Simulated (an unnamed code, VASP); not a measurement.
# One calculation of Na2Al, two programs

```
Na Al
1.0
     4.09095    0.00000    0.00000
     0.00000    4.09095    0.00000
     0.00000    0.00000    6.24198
Na Al
4 2
Direct
  0.00000 0.00000 0.00000
  0.50000 0.50000 0.00000
  0.00000 0.50000 0.27000
  0.50000 0.00000 0.73000
  0.00000 0.50000 0.70000
  0.50000 0.00000 0.30000
```

Alike in both runs: task relaxation of cell and atoms; functional PBE; k mesh 4 × 4 × 4; occupations gaussian, width 0.1 eV; no spin polarisation.

|  | VASP | unnamed code |
| --- | --- | --- |
| version | VASP 6.6.1 | unnamed code |
| potentials or method | VASP PAW PBE potentials, release 64 (Na_sv, Al), cutoff 970 eV | scalar-relativistic, plane waves, PAW |
| valence electrons in the cell | 42 | 42 |

The unnamed code gave:

| Property | Result |
| --- | --- |
| gap on the k mesh at the Fermi level, each at its own relaxed structure (eV) | none |
| relaxed volume (Å³/atom) | 30.24 |
| relaxed length of the cell vector where the two differ most in proportion (Å) | 8.387 |

Problem. Which values does VASP return?

Solution. gap on the k mesh at the Fermi level, each at its own relaxed structure (eV): none; relaxed volume (Å³/atom): 28.38; relaxed length of the cell vector where the two differ most in proportion (Å): 7.760.

A gap of «none» marks a metal or a gap that the smearing closes. One of these differences is far larger than is usual between the two programs; its cause wasn't traced.

The k mesh is coarse, so the values compare programs but aren't converged. Noted on VASP's run: the volume moved by over 15 %.

Cost of the runs:

|  | VASP | unnamed code |
| --- | --- | --- |
| wall time | not given | 49 s |
| run on | 1 core | 1 thread |
| processor | Intel Xeon 6975P-C (Granite Rapids) | Arm Neoverse V1 |
| launch command | `mpirun -np 1 vasp_std > vasp.out` | `dft run input.yaml --threads 1 --pin off --max-ram 2560MiB --backend cpu --events-out ev --progress --plain --runs-dir out` |

Each time is that of a single run on a host shared with other jobs, which can slow it. The unnamed code's time covers its whole relaxation, of 13 steps. The unnamed code was a development build.
